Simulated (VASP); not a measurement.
# SnO2: single point with LDA

Crystal: SnO2.

```
Sn O
1.0
    -2.00671    2.00671    5.14070
     2.00671   -2.00671    5.14070
     2.00671    2.00671   -5.14070
Sn O
2 4
Direct
  0.75000 0.25000 0.50000
  0.00000 0.00000 0.00000
  0.79652 0.79652 0.00000
  0.95348 0.45348 0.50000
  0.20348 0.20348 0.00000
  0.54652 0.04652 0.50000
```

```yaml
Program: VASP 6.6.1
Task: single point
Functional: LDA
Potentials_or_basis: VASP PAW LDA potentials, release 64 (Sn_d, O)
Cutoff: 520 eV
k_mesh: 8 × 8 × 8
Occupations: gaussian, width 0.01 eV
Spin: no spin polarisation
```

- Pressure: -4.7 GPa
- Largest force: 0.216 eV/Å
- Band gap on the k mesh: 1.42 eV (least direct gap 1.80 eV)

Forces in eV/Å, atoms in the order of the input:
```
Sn   0.000  0.000  0.000
Sn   0.000  0.000  0.000
O    0.000  0.000  0.216
O    0.000  0.000 -0.216
O    0.000  0.000 -0.216
O    0.000  0.000  0.216
```

Stress tensor (GPa, compression positive):
```
-4.30  0.00  0.00
 0.00 -4.30  0.00
 0.00  0.00 -5.54
```

Levels at points of the mesh, in eV from the valence-band top:
```
           k point  band 23  band 24  band 25  band 26  band 27  band 28  band 29  band 30
(0.00, 0.00, 0.00)    -0.67    -0.67    -0.38    -0.38     1.42     5.29     8.97     9.45
(0.50, 0.00, 0.00)    -0.77    -0.75    -0.58    -0.42     4.72     5.93     7.65     8.35
(0.50, 0.50, 0.00)    -0.84    -0.84    -0.05    -0.05     7.04     7.04     7.40     7.40
(0.50, 0.50, 0.50)    -1.01    -1.01    -0.28    -0.28     4.02     4.02     7.35     7.35
```

Wall time 4 min on 1 thread of Intel(R) Xeon(R) Platinum 8488C (Sapphire Rapids), with other jobs on the host, peak memory 0.33 GiB.

Caveat: the cell stands under tension; spin-orbit coupling is left out, which moves the levels of the heavy elements. A k mesh can miss the band edges.
